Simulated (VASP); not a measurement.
**CsSnI3: single point with PBE0**

CsSnI3:

```
CELL_PARAMETERS angstrom
6.24149 0.00000 0.00000
0.00000 6.24149 0.00000
0.00000 0.00000 6.24149
ATOMIC_POSITIONS crystal
Cs 0.00000 0.00000 0.00000
Sn 0.50000 0.50000 0.50000
I 0.50000 0.50000 0.00000
I 0.50000 0.00000 0.50000
I 0.00000 0.50000 0.50000
```

| Quantity | Value |
| --- | --- |
| Program | VASP 6.6.1 |
| Task | single point |
| Functional | PBE0 |
| Potentials or basis | VASP PAW PBE potentials, release 64 (Cs_sv, Sn_d, I) |
| Cutoff | 520 eV |
| k mesh | 2 × 2 × 2 |
| Occupations | gaussian, width 0.01 eV |
| Spin | no spin polarisation |
| Dipole correction | no |
| Grid for exact exchange (PRECFOCK) | Fast |
| Further INCAR settings | ALGO = Normal; EDIFF = 1e-06; NBANDS = 30 |
| Share of exact exchange | 0.25 |

```yaml
Pressure: 1.2 GPa
Band_gap_on_the_k_mesh: 1.59 eV
```

Levels at points of the mesh, in eV from the valence-band top:
```
           k point  band 20  band 21  band 22  band 23  band 24  band 25
(0.00, 0.00, 0.00)    -2.35    -2.35    -2.35     3.67     4.65     4.65
(0.50, 0.00, 0.00)    -2.48    -2.48    -1.69     2.40     5.27     5.41
(0.50, 0.50, 0.00)    -2.74    -1.91    -0.83     2.06     2.06     5.46
(0.50, 0.50, 0.50)    -1.89    -1.89     0.00     1.59     1.59     1.59
```

Run time: 2.9 min on 1 thread of Intel(R) Xeon(R) 6975P-C (Granite Rapids), on a shared host, peak memory 0.35 GiB.

Caveat: the k points lie up to 0.50 Å⁻¹ apart; the PAW data sets were made with another functional, which shifts forces and pressure a little; spin-orbit coupling is left out, which moves the levels of the heavy elements. A k mesh can miss the band edges.
